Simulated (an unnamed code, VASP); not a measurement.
# MgO in VASP and in the unnamed code

```
Mg O
1.0
     5.52307    0.00000    0.00000
     0.00000    5.52307    0.00000
     0.00000    0.00000    5.52307
Mg O
6 6
Direct
  0.25000 0.01075 0.50000
  0.00000 0.48925 0.25000
  0.50000 0.75000 0.00000
  0.75000 0.01075 0.50000
  0.00000 0.48925 0.75000
  0.50000 0.25000 0.00000
  0.25000 0.52810 0.00000
  0.50000 0.97190 0.25000
  0.00000 0.75000 0.50000
  0.75000 0.52810 0.00000
  0.50000 0.97190 0.75000
  0.00000 0.25000 0.50000
```

Change from the starting cell: mode 14 frozen in at -0.014 Å and mode 24 at +0.144 Å (largest displacements).

Alike in both runs: task single point; functional LDA; k mesh 4 × 4 × 4; occupations gaussian, width 0.05 eV; no spin polarisation.

|  | VASP | unnamed code |
| --- | --- | --- |
| version | VASP 6.6.1 | unnamed code |
| potentials or method | VASP PAW LDA potentials, release 64 (Mg, O), cutoff 520 eV | scalar-relativistic, plane waves, PAW |
| valence electrons in the cell | 48 | 96 |

The unnamed code gave:

| Quantity | Value |
| --- | --- |
| gap on the k mesh at the Fermi level (eV) | 2.62 |
| least direct gap on the mesh (eV) | 2.62 |
| pressure (GPa) | 0.8 |
| traceless stress, the component that is largest in VASP (GPa) | -0.69 |
| rms of the force components (eV/Å) | 0.952 |

**Question.** Which values does VASP return?

**Answer.** gap on the k mesh at the Fermi level (eV): 2.60; least direct gap on the mesh (eV): 2.61; pressure (GPa): 0.1; traceless stress, the component that is largest in VASP (GPa): -0.68; rms of the force components (eV/Å): 0.975.

LDA's correlation is that of Perdew and Zunger in VASP and of Perdew and Wang (1992) in the unnamed code. Atom by atom the forces differ by 0.024 eV/Å (rms over components). VASP's potentials hold 48 valence electrons a cell and the unnamed code's 96, so a difference there can come from the potentials and not from the codes.

How long it took:

|  | VASP | unnamed code |
| --- | --- | --- |
| wall time | not given | 6.4 s |
| run on | 1 core | 4 threads |
| processor | Intel Xeon 8259CL | Arm Neoverse V1 |
| launch command | `mpirun -np 1 vasp_std > vasp.out` | `dft run input.yaml --threads 4 --pin off --max-ram 8192MiB --backend cpu --events-out ev --progress --plain --runs-dir out` |

Each time is that of a single run on a shared host, so it is rough. A time includes anything else that the run computed. The unnamed code was a development build. These times show the scale of the cost.
